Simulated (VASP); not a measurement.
# PbSe (Fm-3m) in VASP: single point with PBE

Aim: the single point of PbSe with PBE.

Everything below comes from runs of VASP 6.6.1. Logs are shortened: lines on timing, memory, paths and dates and some standing lists are left out, and cuts for length are marked.

## (1) The cell of the first run

It takes space group Fm-3m (No. 225, cubic). The conventional cell has a = 6.218 Å, b = 6.218 Å, c = 6.218 Å, α = 90.00°, β = 90.00°, γ = 90.00°. Within 4.1 Å of Pb (site symmetry m-3m) lie 6 Se at 3.11 Å. Se (site symmetry m-3m) has 6 Pb at 3.11 Å within 4.1 Å.

## (2) Single point, PBE

The input, INCAR:

```
SYSTEM = PbSe
ALGO = Normal ; EDIFF = 1E-6
ENCUT = 500 ; GGA = PE
GGA_COMPAT = .FALSE. ; ISIF = 2
ISMEAR = 0 ; LASPH = .TRUE.
LCHARG = .FALSE. ; LREAL = .FALSE.
LWAVE = .FALSE. ; NBANDS = 17
NELM = 120 ; PREC = Accurate
SIGMA = 0.02
```

The input, KPOINTS:

```
k-points
0
G
  10 10 10
  0 0 0
```

The input, POSCAR:

```
PbSe
1.0
    0.0000000000      3.1088964466      3.1088964466
    3.1088964466      0.0000000000      3.1088964466
    3.1088964466      3.1088964466      0.0000000000
Pb Se
1 1
Direct
    0.0000000000      0.0000000000      0.0000000000
    0.5000000000      0.5000000000      0.5000000000
```

Potentials or basis: VASP PAW PBE potentials, release 64 (Pb_d, Se).

Run with:

```bash
> cat potpaw_PBE.64/Pb_d/POTCAR potpaw_PBE.64/Se/POTCAR > POTCAR
> mpirun -np 1 vasp_std > vasp.out
```

OUTCAR:

```text
SYSTEM = PbSe
   EDIFF = 1E-6
   ENCUT = 500
   GGA = PE
   ISIF = 2
   ISMEAR = 0
   LASPH = .TRUE.
   LREAL = .FALSE.
   NELM = 120
   PREC = Accurate

 ion  position               nearest neighbor table
   1  0.000  0.000  0.000-   2 3.11   2 3.11   2 3.11   2 3.11   2 3.11   2 3.11
   2  0.500  0.500  0.500-   1 3.11   1 3.11   1 3.11   1 3.11   1 3.11   1 3.11

  LATTYP: Found a face centered cubic cell.
 ALAT       =     6.2177928932

  Lattice vectors:

 A1 = (   0.0000000000,   3.1088964466,   3.1088964466)
 A2 = (   3.1088964466,   0.0000000000,   3.1088964466)
 A3 = (   3.1088964466,   3.1088964466,   0.0000000000)

Analysis of symmetry for initial positions (statically):
=====================================================================
 Subroutine PRICEL returns:
 Original cell was already a primitive cell.

 Routine SETGRP: Setting up the symmetry group for a
 face centered cubic supercell.

 Subroutine GETGRP returns: Found 48 space group operations
 (whereof 48 operations were pure point group operations)
 out of a pool of 48 trial point group operations.

The static configuration has the point symmetry O_h .

Analysis of symmetry for dynamics (positions and initial velocities):
=====================================================================
 Subroutine PRICEL returns:
 Original cell was already a primitive cell.

 Routine SETGRP: Setting up the symmetry group for a
 face centered cubic supercell.

 Subroutine GETGRP returns: Found 48 space group operations
 (whereof 48 operations were pure point group operations)
 out of a pool of 48 trial point group operations.

The dynamic configuration has the point symmetry O_h .

 Subroutine INISYM returns: Found 48 space group operations
 (whereof 48 operations are pure point group operations),
 and found     1 'primitive' translations

----------------------------------------------------------------------------------------

                                     Primitive cell

  volume of cell :      60.0964

  direct lattice vectors                    reciprocal lattice vectors
     0.000000000  3.108896447  3.108896447    -0.160828773  0.160828773  0.160828773
     3.108896447  0.000000000  3.108896447     0.160828773 -0.160828773  0.160828773
     3.108896447  3.108896447  0.000000000     0.160828773  0.160828773 -0.160828773

  length of vectors
     4.396643519  4.396643519  4.396643519     0.278563606  0.278563606  0.278563606

  position of ions in fractional coordinates (direct lattice)
     0.000000000  0.000000000  0.000000000
     0.500000000  0.500000000  0.500000000

  ion indices of the primitive-cell ions
   primitive index   ion index
                 1           1
                 2           2

----------------------------------------------------------------------------------------

 KPOINTS: k-points

Automatic generation of k-mesh.
 Grid dimensions read from file:
 generate k-points for:   10   10   10

 Generating k-lattice:

  Cartesian coordinates                     Fractional coordinates (reciprocal lattice)
    -0.016082877  0.016082877  0.016082877     0.100000000  0.000000000  0.000000000
     0.016082877 -0.016082877  0.016082877     0.000000000  0.100000000  0.000000000
     0.016082877  0.016082877 -0.016082877     0.000000000  0.000000000  0.100000000

  Length of vectors
     0.027856361  0.027856361  0.027856361

  Shift w.r.t. Gamma in fractional coordinates (k-lattice)
     0.000000000  0.000000000  0.000000000

 Subroutine IBZKPT returns following result:
 ===========================================

 Found     47 irreducible k-points:

 Following reciprocal coordinates:
            Coordinates               Weight
  0.000000  0.000000  0.000000      1.000000
  0.100000  0.000000  0.000000      8.000000
  0.200000  0.000000  0.000000      8.000000
  0.300000  0.000000  0.000000      8.000000
  0.400000  0.000000  0.000000      8.000000
  0.500000  0.000000  0.000000      4.000000
[... 16 lines left out ...]
  0.300000  0.300000  0.000000      6.000000
  0.400000  0.300000  0.000000     24.000000
 [... further k-points ...]
   k-points           NKPTS =     47   k-points in BZ     NKDIM =     47   number of bands    NBANDS=     17
   number of dos      NEDOS =    301   number of ions     NIONS =      2
   total plane-waves  NPLWV =  32768
   dimension x,y,z NGX =    32 NGY =   32 NGZ =   32
   dimension x,y,z NGXF=    64 NGYF=   64 NGZF=   64
   ions per type =               1   1
   NGX,Y,Z   is equivalent  to a cutoff of  12.10, 12.10, 12.10 a.u.
   NGXF,Y,Z  is equivalent  to a cutoff of  24.20, 24.20, 24.20 a.u.
 SYSTEM =  PbSe
   PREC   = accura    normal or accurate (medium, high low for compatibility)
   ISTART =      0    job   : 0-new  1-cont  2-samecut
   ICHARG =      2    charge: 1-file 2-atom 10-const
   ISPIN  =      1    spin polarized calculation?
   LNONCOLLINEAR =      F non collinear calculations
   LSORBIT =      F    spin-orbit coupling
   LASPH  =      T    aspherical Exc in radial PAW
   ENCUT  =  500.0 eV  36.75 Ry    6.06 a.u.   8.02  8.02  8.02*2*pi/ulx,y,z
   NELM   =    120;   NELMIN=  2; NELMDL= -5     # of ELM steps
   EDIFF  = 0.1E-05   stopping-criterion for ELM
   LREAL  =      F    real-space projection
   EDIFFG = 0.1E-04   stopping-criterion for IOM
   NSW    =      0    number of steps for IOM
   IBRION =     -1    ionic relax: 0-MD 1-quasi-New 2-CG
   NFREE  =      0    steps in history (QN), initial steepest desc. (CG)
   ISIF   =      2    stress and relaxation
   ISYM   =      2    0-nonsym 1-usesym 2-fastsym
   POTIM  = 0.5000    time-step for ionic-motion
   TEBEG  =    0.0;   TEEND  =   0.0 temperature during run
   PSTRESS=    0.0 pullay stress
   NELECT =      20.0000    total number of electrons
   NUPDOWN=      -1.0000    fix difference up-down
   EMIN   =  10.00;   EMAX   =-10.00  energy-range for DOS
   EFERMI =   0.00;   METHOD = LEGACY
   ISMEAR =     0;   SIGMA  =   0.02  broadening in eV -4-tet -1-fermi 0-gaus
   EFERMI_NEDOS =   21; number of points for ismear=-14 and -15
   IALGO  =     38    algorithm
   IMIX   =      4    mixing-type and parameters
     AMIX     =   0.40;   BMIX     =  1.00
     AMIX_MAG =   1.60;   BMIX_MAG =  1.00
  volume/ion in A,a.u.               =      30.05       202.78
  Fermi-wavevector in a.u.,A,eV,Ry     =   1.134493  2.143881 17.511717  1.287075
  Thomas-Fermi vector in A             =   2.271197
   LORBIT       =      0    0 simple, 1 ext, 2 COOP (PROOUT), +10 PAW based schemes
   GGA     = PE    functional components
   LHFCALC =     F    Hartree Fock is set to
   AEXX    =    0.0000 exact exchange contribution
   IVDW    =     0    specifies the selected vdW correction
   LEPSILON=     F    determine dielectric tensor
   LRPA    =     F    only Hartree local field effects (RPA)
 non-spin polarized calculation
 Gauss-broadening in eV      SIGMA  =   0.02
  energy-cutoff  :      500.00
  volume of cell :       60.10
 maximum number of plane-waves:      1542
   NGX = 17   NGY = 17   NGZ = 17

 number of electron      19.9999995 magnetization

 Free energy of the ion-electron system (eV)
  ---------------------------------------------------
  ext. energy  EPLUGINS =         0.00000000
  ---------------------------------------------------
  free energy    TOTEN  =        -8.19818599 eV

  energy without entropy =       -8.19818599  energy(sigma->0) =       -8.19818599

 E-fermi :   4.6380     XC(G=0):  -9.3150

 val. band max:        4.4675869678   @ k =   0.5000   0.0000   0.0000
 cond. band min:       4.9053150425   @ k =   0.5000   0.0000   0.0000
 fundamental gap:      0.4377280747
 Fermi energy:         4.6379514663

 k-point     1 :       0.0000    0.0000    0.0000
  band No.  band energies     occupation
      1     -12.2662      2.00000
      2     -12.2662      2.00000
      3     -12.2662      2.00000
      4     -12.2600      2.00000
      5     -12.2600      2.00000
      6      -8.7061      2.00000
[... 9 lines left out ...]
     16      11.1172      0.00000
     17      12.6184      0.00000

 k-point     2 :       0.1000    0.0000    0.0000
  band No.  band energies     occupation
      1     -12.2658      2.00000
      2     -12.2651      2.00000
      3     -12.2651      2.00000
      4     -12.2604      2.00000
      5     -12.2604      2.00000
      6      -8.6362      2.00000
[... 9 lines left out ...]
     16      11.3328      0.00000
     17      13.3423      0.00000

 k-point     3 :       0.2000    0.0000    0.0000
  band No.  band energies     occupation
      1     -12.2683      2.00000
      2     -12.2683      2.00000
      3     -12.2649      2.00000
      4     -12.2553      2.00000
      5     -12.2553      2.00000
      6      -8.4378      2.00000
[... 9 lines left out ...]
     16      11.8917      0.00000
     17      14.7384      0.00000

 k-point     4 :       0.3000    0.0000    0.0000
  band No.  band energies     occupation
      1     -12.2740      2.00000
      2     -12.2740      2.00000
      3     -12.2640      2.00000
      4     -12.2471      2.00000
      5     -12.2471      2.00000
      6      -8.1525      2.00000
[... 9 lines left out ...]
     16      12.7444      0.00000
     17      16.0185      0.00000
[... 343 lines left out ...]
      1     -12.2783      2.00000
      2     -12.2718      2.00000
      3     -12.2618      2.00000
      4     -12.2527      2.00000
      5     -12.2460      2.00000
      6      -8.0524      2.00000
[... 9 lines left out ...]
     16      13.9394      0.00000
     17      14.6107      0.00000

 k-point    23 :       0.3000    0.3000    0.0000
  band No.  band energies     occupation
      1     -12.3136      2.00000
      2     -12.2758      2.00000
      3     -12.2497      2.00000
      4     -12.2425      2.00000
      5     -12.2425      2.00000
      6      -7.9569      2.00000
[... 9 lines left out ...]
     16      14.4911      0.00000
     17      14.9838      0.00000

 k-point    24 :       0.4000    0.3000    0.0000
  band No.  band energies     occupation
      1     -12.3267      2.00000
      2     -12.2757      2.00000
      3     -12.2511      2.00000
      4     -12.2385      2.00000
      5     -12.2362      2.00000
      6      -7.7415      2.00000
[... 9 lines left out ...]
     16      15.1657      0.00000
     17      15.8805      0.00000

 [... further k-points ...]
[... 5 lines left out ...]
  --------------------------------------------------------------------------------------
  -------------------------------------------------------------------------------------
  Total       -0.0058905     -0.0058905     -0.0058905     -0.0000000      0.0000000     -0.0000000
  in kB       -0.1570420     -0.1570420     -0.1570420     -0.0000000      0.0000000     -0.0000000
  external PRESSURE =      -0.1570420 kB  Pullay stress =       0.0000000 kB

 VOLUME and BASIS-vectors are now :
 -----------------------------------------------------------------------------
  energy-cutoff  :      500.00
  volume of cell :       60.10
      direct lattice vectors                 reciprocal lattice vectors
     0.000000000  3.108896447  3.108896447    -0.160828773  0.160828773  0.160828773
     3.108896447  0.000000000  3.108896447     0.160828773 -0.160828773  0.160828773
     3.108896447  3.108896447  0.000000000     0.160828773  0.160828773 -0.160828773

 POSITION                                       TOTAL-FORCE (eV/Angst)
 -----------------------------------------------------------------------------------
      0.00000      0.00000      0.00000        -0.000000      0.000000      0.000000
      3.10890      3.10890      3.10890         0.000000     -0.000000     -0.000000
 -----------------------------------------------------------------------------------
    total drift:                                0.000000     -0.000000     -0.000000

  FREE ENERGIE OF THE ION-ELECTRON SYSTEM (eV)
  ---------------------------------------------------
  free  energy   TOTEN  =        -8.1981859857 eV

  energy  without entropy=       -8.1981859857  energy(sigma->0) =       -8.19818599
```

Run time: 31 s. Hardware: 1 thread of Intel Xeon 8481C, shared host; peak memory 0.2 GiB.

Results:

```yaml
Free_energy: -8.1982 eV
Pressure: 0.0 GPa
Band_gap_on_the_k_mesh: 0.44 eV
```

Levels at points of the mesh, in eV from the valence-band top:
```tsv
k point	band 7	band 8	band 9	band 10	band 11	band 12	band 13	band 14
(0.00, 0.00, 0.00)	-6.34	-1.64	-1.64	-1.64	4.64	4.64	4.64	6.65
(0.50, 0.00, 0.00)	-8.52	-1.26	-1.26	0.00	0.44	1.83	1.83	8.53
(0.50, 0.50, 0.00)	-7.28	-4.56	-2.91	-2.91	3.92	5.47	5.47	5.88
```

Caveat: spin-orbit coupling is left out, which moves the levels of the heavy elements. A k mesh can miss the band edges.
